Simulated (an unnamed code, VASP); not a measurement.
# OsCl in VASP and in the unnamed code

```
Os Cl
1.0
     3.08615    0.00000    0.00000
     0.00000    3.08615    0.00000
     0.00000    0.00000    3.08615
Os Cl
1 1
Direct
  0.00000 0.00000 0.00000
  0.50000 0.50000 0.50000
```

Alike in both runs: functional PBE; k mesh 18 × 18 × 18; occupations gaussian, width 0.1 eV; no spin polarisation.

The unnamed code relaxed the structure, and its values are those at the end. VASP's run is a single point on that final structure, the one shown.

```csv
,VASP,unnamed code
version,VASP 6.6.1,unnamed code
potentials or method,"VASP PAW PBE potentials, release 64 (Os, Cl)","scalar-relativistic, plane waves, PAW"
plane-wave cutoff (eV),520,420
valence electrons in the cell,15,23
```

The unnamed code gave:

* gap on the k mesh at the Fermi level (eV): none
* pressure (GPa): 0.0

Question: Estimate VASP's values.

Answer: gap on the k mesh at the Fermi level (eV): none; pressure (GPa): 0.6.

A gap of «none» marks a metal or a gap that the smearing closes. With one functional, cell and mesh, what is left measures potentials, basis and numerics. VASP's potentials hold 15 valence electrons a cell and the unnamed code's 23, so a difference there can come from the potentials and not from the codes.

Neither program's run includes spin-orbit coupling.

Cost of the runs:

- unnamed code: 24 s of wall time on 1 thread of an Arm Neoverse V1, started by `dft run input.yaml --threads 1 --pin off --max-ram 2560MiB --backend cpu --events-out ev --progress --plain --runs-dir out`.

Each run was timed once on a shared host, so it is rough. The unnamed code's time covers its whole relaxation, of 4 steps. The unnamed code was a development build. These times show the scale of the cost.
